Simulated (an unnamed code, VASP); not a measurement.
# Two plane-wave programs on AlGa5P6

File INCAR:

```
SYSTEM = AlGa5P6
  PREC = Accurate
  ENCUT = 600
  EDIFF = 1E-6
  ISMEAR = 0
  SIGMA = 0.1
  LREAL = .False.
  LASPH = .True.
  NELM = 60
  ALGO = Normal
  ISIF = 3
  LWAVE = .False.
  LCHARG = .False.
  GGA = PE
  IBRION = 2
  NSW = 90
  EDIFFG = -0.04
```

The input KPOINTS:

```
regular mesh
0
Gamma
  4 4 1
  0 0 0
```

The input POSCAR:

```
AlGa5P6
1.0
    3.7768076500      0.0000000000      0.0000000000
    0.0000000000      3.7768076500      0.0000000000
    0.0000000000      0.0000000000     16.0236377900
Al Ga P
1 5 6
Direct
    0.5000000000      0.5000000000      0.5000000000
    0.0000000000      0.0000000000      0.0000000000
    0.5000000000      0.5000000000      0.1666666700
    0.0000000000      0.0000000000      0.3333333300
    0.0000000000      0.0000000000      0.6666666700
    0.5000000000      0.5000000000      0.8333333300
    0.5000000000      0.0000000000      0.2500000000
    0.0000000000      0.5000000000      0.4166666700
    0.5000000000      0.0000000000      0.5833333300
    0.0000000000      0.5000000000      0.7500000000
    0.5000000000      0.0000000000      0.9166666700
    0.0000000000      0.5000000000      0.0833333300
```

Input for the unnamed code:

```yaml
crystal:
  lattice:
    - [3.77680765, 0.0, 0.0]
    - [0.0, 3.77680765, 0.0]
    - [0.0, 0.0, 16.02363779]
  atoms:
    - { symbol: Al, position: [0.5, 0.5, 0.5] }
    - { symbol: Ga, position: [0.0, 0.0, 0.0] }
    - { symbol: Ga, position: [0.5, 0.5, 0.16666667] }
    - { symbol: Ga, position: [0.0, 0.0, 0.33333333] }
    - { symbol: Ga, position: [0.0, 0.0, 0.66666667] }
    - { symbol: Ga, position: [0.5, 0.5, 0.83333333] }
    - { symbol: P, position: [0.5, 0.0, 0.25] }
    - { symbol: P, position: [0.0, 0.5, 0.41666667] }
    - { symbol: P, position: [0.5, 0.0, 0.58333333] }
    - { symbol: P, position: [0.0, 0.5, 0.75] }
    - { symbol: P, position: [0.5, 0.0, 0.91666667] }
    - { symbol: P, position: [0.0, 0.5, 0.08333333] }
basis:
  ecutwfc: 420
kpoints:
  mp_grid: { grid: [4, 4, 1] }
hamiltonian:
  xc: pbe
scf:
  occupations: { method: gaussian, width: 0.1 }
  lower_state_search: "off"
output:
  forces: true
  stress: true
  eigenvalues: true
relax:
  adjacent_minimum: "off"
  f_tol: 0.04
  max_steps: 70
  cell: { stress_tol: 0.4 }
```

Alike in both runs: task relaxation of cell and atoms; functional PBE; k mesh 4 × 4 × 1; occupations gaussian, width 0.1 eV; no spin polarisation.

```csv
,VASP,unnamed code
version,VASP 6.6.1,unnamed code
potentials or method,"VASP PAW PBE potentials, release 64 (Al, Ga_d, P)","scalar-relativistic, plane waves, PAW"
plane-wave cutoff (eV),600,420
valence electrons in the cell,98,98
```

VASP gave:

- gap on the k mesh at the Fermi level, each at its own relaxed structure (eV): 1.61
- relaxed volume (Å³/atom): 20.86
- relaxed length of the cell vector where the two differ most in proportion (Å): 16.436

Question: What did the unnamed code give for the same quantities?

Answer: gap on the k mesh at the Fermi level, each at its own relaxed structure (eV): 1.59; relaxed volume (Å³/atom): 20.82; relaxed length of the cell vector where the two differ most in proportion (Å): 16.402.

Run times:

- unnamed code: 76 s of wall time on 1 thread of an Intel Xeon at 2.5 GHz (Skylake/Cascade Lake), started by `dft run input.yaml --threads 1 --pin off --max-ram 2560MiB --backend cpu --events-out ev --progress --plain --runs-dir out`.

Each time is that of a single run on a host shared with other jobs, which can slow it. The unnamed code's time covers its whole relaxation, of 4 steps. The unnamed code was a development build.
